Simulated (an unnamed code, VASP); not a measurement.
**Mg5Se: VASP beside the unnamed code**

```
Mg Se
1.0
     0.00000    4.03190    4.03190
     4.03190    0.00000    4.03190
     4.03190    4.03190    0.00000
Mg Se
5 1
Cartesian
  0.0000 0.0000 0.0000
  3.1182 3.1182 3.1182
  4.9456 4.9456 3.1182
  4.9456 3.1182 4.9456
  3.1182 4.9456 4.9456
  2.0160 2.0160 2.0160
```

Alike in both runs: task relaxation of cell and atoms; functional PBE; k mesh 4 × 4 × 4; occupations gaussian, width 0.1 eV; no spin polarisation.

|  | VASP | unnamed code |
| --- | --- | --- |
| version | VASP 6.6.1 | unnamed code |
| potentials or method | VASP PAW PBE potentials, release 64 (Mg, Se), cutoff 600 eV | scalar-relativistic, plane waves, PAW |
| valence electrons in the cell | 16 | 66 |

```tsv
	VASP	unnamed code	unnamed code less VASP
gap on the k mesh at the Fermi level, each at its own relaxed structure (eV)	none	none	-
relaxed volume (Å³/atom)	41.26	41.58	+0.318
relaxed length of the cell vector where the two differ most in proportion (Å)	7.048	7.066	+0.0180
```

A gap of «none» marks a metal or a gap that the smearing closes. VASP's potentials hold 16 valence electrons a cell and the unnamed code's 66, so a difference there can come from the potentials and not from the codes.

Noted on VASP's run: the volume moved by over 15 %.

Run times:

|  | VASP | unnamed code |
| --- | --- | --- |
| wall time | not given | 93 s |
| run on | 1 core | 1 thread |
| processor | Intel Xeon 6975P-C (Granite Rapids) | AMD EPYC (Zen 3) |
| launch command | `mpirun -np 1 vasp_std > vasp.out` | `dft run input.yaml --threads 1 --pin off --max-ram 2560MiB --backend cpu --events-out ev --progress --plain --runs-dir out` |

Each time is that of a single run on a host shared with other jobs, which can slow it. The unnamed code's time covers its whole relaxation, of 10 steps. The unnamed code was a development build. These times show the scale of the cost.
